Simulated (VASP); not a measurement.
# GaMoS2N (an interface model) in VASP: single point with LDA

Aim: the single point of GaMoS2N (an interface model) with LDA.

Program: VASP 6.6.1. These are calculated values, not measurements. Logs are shortened: lines on timing, memory, paths and dates and some standing lists are left out, and cuts for length are marked.

## 1. The cell of the first run

The cell holds layers of an interface, 5 atoms: a = 3.137 Å, b = 3.137 Å, c = 21.120 Å, α = 90.00°, β = 90.00°, γ = 120.00°.

## 2. Single point, LDA

INCAR reads:

```
SYSTEM = GaMoS2N
ALGO     = Normal         ! electronic algorithm
DIPOL    = 0.5 0.5 0.515
EDIFF    = 1E-6           ! SCF threshold, eV
ENCUT    = 520            ! plane-wave cutoff, eV
GGA      = CA             ! functional
GGA_COMPAT= .FALSE.      
IDIPOL   = 3            
ISIF     = 2              ! what is computed and relaxed
ISMEAR   = 0              ! smearing method
LASPH    = .TRUE.         ! aspherical terms in the spheres
LCHARG   = .FALSE.        ! write CHGCAR
LDIPOL   = .TRUE.       
LREAL    = .FALSE.        ! projectors in reciprocal space
LWAVE    = .FALSE.        ! write WAVECAR
NBANDS   = 30             ! bands
NELM     = 120            ! most SCF steps
NELMDL   = -8           
PREC     = Accurate       ! precision mode
SIGMA    = 0.04           ! smearing width, eV
```

KPOINTS reads:

```
k-points
0
G
  12 12 1
  0 0 0
```

POSCAR reads:

```
GaMoS2N
1.0
    3.1369049912      0.0000000000      0.0000000000
   -1.5684524956      2.7166394116      0.0000000000
    0.0000000000      0.0000000000     21.1200000000
S Mo Ga N
2 1 1 1
Direct
    0.6666666667      0.3333333333      0.3557622844
    0.6666666667      0.3333333333      0.5023653801
    0.3333333333      0.6666666667      0.4290409175
    0.3333333333      0.6666666667      0.6442425727
    0.0000000000      0.0000000000      0.6452933907
```

Potentials or basis: VASP PAW LDA potentials, release 64 (S, Mo_sv, Ga_d, N).

Launch:

```
> cat potpaw_LDA.64/S/POTCAR potpaw_LDA.64/Mo_sv/POTCAR potpaw_LDA.64/Ga_d/POTCAR potpaw_LDA.64/N/POTCAR > POTCAR
> mpirun -np 1 vasp_std > vasp.out
```

OUTCAR:

```text
SYSTEM = GaMoS2N
   EDIFF = 1E-6
   ENCUT = 520
   GGA = CA
   ISIF = 2
   ISMEAR = 0
   LASPH = .TRUE.
   LREAL = .FALSE.
   NELM = 120
   NELMDL = -8
   PREC = Accurate

 ion  position               nearest neighbor table
   1  0.667  0.333  0.356-   3 2.38   3 2.38   3 2.38
   2  0.667  0.333  0.502-   3 2.38   3 2.38   3 2.38
   3  0.333  0.667  0.429-   1 2.38   1 2.38   1 2.38   2 2.38   2 2.38   2 2.38
   4  0.333  0.667  0.644-   5 1.81   5 1.81   5 1.81
   5  0.000  0.000  0.645-   4 1.81   4 1.81   4 1.81

  LATTYP: Found a hexagonal cell.
 ALAT       =     3.1369049912
 C/A-ratio  =     6.7327509310

  Lattice vectors:

 A1 = (   3.1369049912,   0.0000000000,   0.0000000000)
 A2 = (  -1.5684524956,   2.7166394116,   0.0000000000)
 A3 = (   0.0000000000,   0.0000000000,  21.1200000000)

Analysis of symmetry for initial positions (statically):
=====================================================================
 Subroutine PRICEL returns:
 Original cell was already a primitive cell.

 Routine SETGRP: Setting up the symmetry group for a
 hexagonal supercell.

 Subroutine GETGRP returns: Found  6 space group operations
 (whereof  6 operations were pure point group operations)
 out of a pool of 24 trial point group operations.

The static configuration has the point symmetry C_3v.

Analysis of symmetry for dynamics (positions and initial velocities):
=====================================================================
 Subroutine PRICEL returns:
 Original cell was already a primitive cell.

 Routine SETGRP: Setting up the symmetry group for a
 hexagonal supercell.

 Subroutine GETGRP returns: Found  6 space group operations
 (whereof  6 operations were pure point group operations)
 out of a pool of 24 trial point group operations.

The dynamic configuration has the point symmetry C_3v.

 Subroutine INISYM returns: Found  6 space group operations
 (whereof  6 operations are pure point group operations),
 and found     1 'primitive' translations

----------------------------------------------------------------------------------------

                                     Primitive cell

  volume of cell :     179.9813

  direct lattice vectors                    reciprocal lattice vectors
     3.136904991  0.000000000  0.000000000     0.318785555  0.184050926  0.000000000
    -1.568452496  2.716639412  0.000000000     0.000000000  0.368101853  0.000000000
     0.000000000  0.000000000 21.120000000     0.000000000  0.000000000  0.047348485

  length of vectors
     3.136904991  3.136904991 21.120000000     0.368101853  0.368101853  0.047348485

  position of ions in fractional coordinates (direct lattice)
     0.666666667  0.333333333  0.355762284
     0.666666667  0.333333333  0.502365380
     0.333333333  0.666666667  0.429040917
     0.333333333  0.666666667  0.644242573
     0.000000000  0.000000000  0.645293391

  ion indices of the primitive-cell ions
   primitive index   ion index
                 1           1
                 2           2
                 3           3
                 4           4
                 5           5

----------------------------------------------------------------------------------------

 KPOINTS: k-points

Automatic generation of k-mesh.
 Grid dimensions read from file:
 generate k-points for:   12   12    1

 Generating k-lattice:

  Cartesian coordinates                     Fractional coordinates (reciprocal lattice)
     0.026565463  0.015337577  0.000000000     0.083333333  0.000000000  0.000000000
     0.000000000  0.030675154  0.000000000     0.000000000  0.083333333  0.000000000
     0.000000000  0.000000000  0.047348485     0.000000000  0.000000000  1.000000000

  Length of vectors
     0.030675154  0.030675154  0.047348485

  Shift w.r.t. Gamma in fractional coordinates (k-lattice)
     0.000000000  0.000000000  0.000000000

 Subroutine IBZKPT returns following result:
 ===========================================

 Found     19 irreducible k-points:

 Following reciprocal coordinates:
            Coordinates               Weight
  0.000000  0.000000  0.000000      1.000000
  0.083333  0.000000  0.000000      6.000000
  0.166667 -0.000000  0.000000      6.000000
  0.250000 -0.000000  0.000000      6.000000
  0.333333  0.000000  0.000000      6.000000
  0.416667  0.000000  0.000000      6.000000
[... 11 lines left out ...]
  0.333333  0.250000  0.000000     12.000000
  0.333333  0.333333  0.000000      2.000000
   k-points           NKPTS =     19   k-points in BZ     NKDIM =     19   number of bands    NBANDS=     30
   number of dos      NEDOS =    301   number of ions     NIONS =      5
   total plane-waves  NPLWV =  92160
   dimension x,y,z NGX =    24 NGY =   24 NGZ =  160
   dimension x,y,z NGXF=    48 NGYF=   48 NGZF=  320
   ions per type =               2   1   1   1
   NGX,Y,Z   is equivalent  to a cutoff of  12.72, 12.72, 12.59 a.u.
   NGXF,Y,Z  is equivalent  to a cutoff of  25.44, 25.44, 25.19 a.u.
 SYSTEM =  GaMoS2N
   PREC   = accura    normal or accurate (medium, high low for compatibility)
   ISTART =      0    job   : 0-new  1-cont  2-samecut
   ICHARG =      2    charge: 1-file 2-atom 10-const
   ISPIN  =      1    spin polarized calculation?
   LNONCOLLINEAR =      F non collinear calculations
   LSORBIT =      F    spin-orbit coupling
   LASPH  =      T    aspherical Exc in radial PAW
   ENCUT  =  520.0 eV  38.22 Ry    6.18 a.u.   5.83  5.83 39.27*2*pi/ulx,y,z
   NELM   =    120;   NELMIN=  2; NELMDL= -8     # of ELM steps
   EDIFF  = 0.1E-05   stopping-criterion for ELM
   LREAL  =      F    real-space projection
   EDIFFG = 0.1E-04   stopping-criterion for IOM
   NSW    =      0    number of steps for IOM
   IBRION =     -1    ionic relax: 0-MD 1-quasi-New 2-CG
   NFREE  =      0    steps in history (QN), initial steepest desc. (CG)
   ISIF   =      2    stress and relaxation
   ISYM   =      2    0-nonsym 1-usesym 2-fastsym
   POTIM  = 0.5000    time-step for ionic-motion
   TEBEG  =    0.0;   TEEND  =   0.0 temperature during run
   PSTRESS=    0.0 pullay stress
   NELECT =      44.0000    total number of electrons
   NUPDOWN=      -1.0000    fix difference up-down
   EMIN   =  10.00;   EMAX   =-10.00  energy-range for DOS
   EFERMI =   0.00;   METHOD = LEGACY
   ISMEAR =     0;   SIGMA  =   0.04  broadening in eV -4-tet -1-fermi 0-gaus
   EFERMI_NEDOS =   21; number of points for ismear=-14 and -15
   IALGO  =     38    algorithm
   IMIX   =      4    mixing-type and parameters
     AMIX     =   0.40;   BMIX     =  1.00
     AMIX_MAG =   1.60;   BMIX_MAG =  1.00
  volume/ion in A,a.u.               =      36.00       242.91
  Fermi-wavevector in a.u.,A,eV,Ry     =   1.023646  1.934411 14.256891  1.047852
  Thomas-Fermi vector in A             =   2.157391
   LORBIT       =      0    0 simple, 1 ext, 2 COOP (PROOUT), +10 PAW based schemes
   GGA     = CA    functional components
   LHFCALC =     F    Hartree Fock is set to
   AEXX    =    0.0000 exact exchange contribution
   IVDW    =     0    specifies the selected vdW correction
   LEPSILON=     F    determine dielectric tensor
   LRPA    =     F    only Hartree local field effects (RPA)
 non-spin polarized calculation
 Gauss-broadening in eV      SIGMA  =   0.04
  energy-cutoff  :      520.00
  volume of cell :      179.98
 maximum number of plane-waves:      4876
 NGX is ok and might be reduce to    24
   NGX = 11   NGY = 11   NGZ = 79

 dipolmoment           0.000000      0.000000      0.006043 electrons x Angstroem

 number of electron      44.0000008 magnetization

 dipolmoment           0.000000      0.000000     -0.012016 electrons x Angstroem

 Free energy of the ion-electron system (eV)
  ---------------------------------------------------
  ext. energy  EPLUGINS =         0.00000000
  ---------------------------------------------------
  free energy    TOTEN  =       -37.42841883 eV

  energy without entropy =      -37.42841883  energy(sigma->0) =      -37.42841883

 E-fermi :  -0.3251     XC(G=0):  -5.3981

 val. band max:       -0.7064027497   @ k =   0.3333   0.3333   0.0000
 cond. band min:       0.8547183548   @ k =   0.3333   0.3333   0.0000
 fundamental gap:      1.5611211045
 Fermi energy:        -0.3251135593

 k-point     1 :       0.0000    0.0000    0.0000
  band No.  band energies     occupation
      1     -61.3540      2.00000
      2     -35.7399      2.00000
      3     -35.4648      2.00000
      4     -35.4648      2.00000
      5     -16.2299      2.00000
      6     -15.1576      2.00000
[... 22 lines left out ...]
     29       4.7721      0.00000
     30       5.4584      0.00000

 k-point     2 :       0.0833    0.0000    0.0000
  band No.  band energies     occupation
      1     -61.3508      2.00000
      2     -35.7338      2.00000
      3     -35.4956      2.00000
      4     -35.4718      2.00000
      5     -16.1680      2.00000
      6     -15.0478      2.00000
[... 22 lines left out ...]
     29       4.9452      0.00000
     30       5.8859      0.00000

 k-point     3 :       0.1667   -0.0000    0.0000
  band No.  band energies     occupation
      1     -61.3421      2.00000
      2     -35.7172      2.00000
      3     -35.5790      2.00000
      4     -35.4907      2.00000
      5     -16.0033      2.00000
      6     -14.7351      2.00000
[... 22 lines left out ...]
     29       5.3464      0.00000
     30       6.2147      0.00000

 k-point     4 :       0.2500   -0.0000    0.0000
  band No.  band energies     occupation
      1     -61.3303      2.00000
      2     -35.6943      2.00000
      3     -35.6911      2.00000
      4     -35.5164      2.00000
      5     -15.7962      2.00000
      6     -14.2720      2.00000
[... 451 lines left out ...]
     29       6.9476      0.00000
     30       7.5638      0.00000

 k-point    18 :       0.3333    0.2500    0.0000
  band No.  band energies     occupation
      1     -61.3022      2.00000
      2     -35.8338      2.00000
      3     -35.6969      2.00000
      4     -35.6401      2.00000
      5     -15.4058      2.00000
      6     -14.0604      2.00000
[... 22 lines left out ...]
     29       6.7779      0.00000
     30       7.6250      0.00000

 k-point    19 :       0.3333    0.3333    0.0000
  band No.  band energies     occupation
      1     -61.3006      2.00000
      2     -35.8008      2.00000
      3     -35.7487      2.00000
      4     -35.6370      2.00000
      5     -15.3838      2.00000
      6     -14.0601      2.00000
[... 22 lines left out ...]
     29       6.5967      0.00000
     30       7.5148      0.00000

------------------------ aborting loop because EDIFF is reached ----------------------------------------

 vacuum level on the upper side and lower side of the slab       (xc-potential included)        -0.133         0.116

  FORCE on cell =-STRESS in cart. coord.  units (eV):
  Direction    XX          YY          ZZ          XY          YZ          ZX
  --------------------------------------------------------------------------------------
  -------------------------------------------------------------------------------------
  Total        0.6547447      0.6547447      0.0104060     -0.0000000     -0.0000000      0.0000000
  in kB        5.8284797      5.8284797      0.0926330     -0.0000000     -0.0000000      0.0000000
  external PRESSURE =       3.9165308 kB  Pullay stress =       0.0000000 kB

 VOLUME and BASIS-vectors are now :
 -----------------------------------------------------------------------------
  energy-cutoff  :      520.00
  volume of cell :      179.98
      direct lattice vectors                 reciprocal lattice vectors
     3.136904991  0.000000000  0.000000000     0.318785555  0.184050926  0.000000000
    -1.568452496  2.716639412  0.000000000     0.000000000  0.368101853  0.000000000
     0.000000000  0.000000000 21.120000000     0.000000000  0.000000000  0.047348485

 POSITION                                       TOTAL-FORCE (eV/Angst)
 -----------------------------------------------------------------------------------
      1.56845      0.90555      7.51370         0.000000     -0.000000     -0.014444
      1.56845      0.90555     10.60996         0.000000     -0.000000      0.015153
     -0.00000      1.81109      9.06134         0.000000     -0.000000     -0.002082
     -0.00000      1.81109     13.60640         0.000000     -0.000000     -0.000494
      0.00000      0.00000     13.62860        -0.000000      0.000000      0.001866
 -----------------------------------------------------------------------------------
    total drift:                               -0.000005      0.000004      0.000142

  FREE ENERGIE OF THE ION-ELECTRON SYSTEM (eV)
  ---------------------------------------------------
  free  energy   TOTEN  =       -37.4284188268 eV

  energy  without entropy=      -37.4284188268  energy(sigma->0) =      -37.42841883

 vacuum level on the upper side and lower side of the slab         4.984         5.238
```

Wall time 2.3 min (1 thread of AMD EPYC 7R43 (Zen 3), shared host); peak memory 0.28 GiB.

Results:

```
Free energy            : -37.4284 eV
Largest force          : 0.015 eV/Å
Band gap on the k mesh : 1.56 eV
```

Forces in eV/Å, atoms in the order of the input:
```
S    0.000  0.000 -0.014
S    0.000  0.000  0.015
Mo   0.000  0.000 -0.002
Ga   0.000  0.000  0.000
N    0.000  0.000  0.002
```
